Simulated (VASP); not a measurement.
Write the native input for VASP 6.6.1 that does the following.

- Task: single point
- Functional: PBE
- Potentials or basis: VASP PAW PBE potentials, release 64 (B, P)
- Cutoff: 420 eV
- k mesh: 8 × 6 × 1
- Occupations: gaussian, width 0.03 eV
- Spin: no spin polarisation
- Dipole correction: yes
- Further INCAR settings: ALGO = Normal; EDIFF = 1e-06; NBANDS = 71; NELMDL = -8

The structure of BP (t.n4) lies in POSCAR:

```
BP
1.0
    3.2160328030      0.0000000000      0.0000000000
    0.0000000000      4.5481571373      0.0000000000
    0.0000000000      0.0000000000     33.2961603925
B P
13 13
Direct
    0.0000000000      0.0520931588      0.2207595796
    0.5000000000      0.4961719641      0.2582286974
    0.0000000000     -0.0034694261      0.3071076269
    0.5000000000      0.4944790896      0.3550879945
    0.0000000000     -0.0052632856      0.4034306128
    0.5000000000      0.4944228401      0.4517061284
    0.0000000000     -0.0055129828      0.5000005734
    0.5000000000      0.4944228143      0.5482950197
    0.0000000000     -0.0052632367      0.5965705440
    0.5000000000      0.4944790870      0.6449131607
    0.0000000000     -0.0034694915      0.6928935476
    0.5000000000      0.4961719399      0.7417724474
    0.0000000000      0.0520929859      0.7792415839
    0.5000000000      0.2587506541      0.2062207458
    0.0000000000      0.7394586248      0.2583944266
    0.5000000000      0.2456341206      0.3065351449
    0.0000000000      0.7442720600      0.3551483882
    0.5000000000      0.2445973466      0.4033931913
    0.0000000000      0.7443898733      0.4517046717
    0.5000000000      0.2444396262      0.5000005857
    0.0000000000      0.7443898343      0.5482964857
    0.5000000000      0.2445973548      0.5966079688
    0.0000000000      0.7442720206      0.6448527954
    0.5000000000      0.2456340297      0.6934660215
    0.0000000000      0.7394585221      0.7416067460
    0.5000000000      0.2587504760      0.7937804222
```

The input as run:

INCAR

```
PREC = Accurate ; ENCUT = 420
EDIFF = 1E-6 ; ISMEAR = 0
SIGMA = 0.03 ; LREAL = F
LASPH = T ; NELM = 120
ALGO = Normal ; ISIF = 2
LWAVE = F ; LCHARG = T
LDIPOL = T ; IDIPOL = 3
DIPOL = 0.5 0.5 0.500 ; GGA = PE
LELF = T ; LVHAR = T
LVACPOTAV = T ; NBANDS = 71
GGA_COMPAT = F ; NELMDL = -8
```

KPOINTS

```
regular mesh
0
Gamma
  8 6 1
```

Potentials or basis: VASP PAW PBE potentials, release 64 (B, P).

The run is started by

```console
$ cat potpaw_PBE.64/B/POTCAR potpaw_PBE.64/P/POTCAR > POTCAR
$ mpirun -np 1 vasp_std > vasp.out
```

It gave:

* Largest force: 0.017 eV/Å
* Band gap on the k mesh: 0.37 eV, indirect (least direct gap 1.43 eV)

It took 21 min on 1 thread of AMD EPYC 7R13 Processor (Zen 3), on a shared host, peak memory 0.57 GiB.
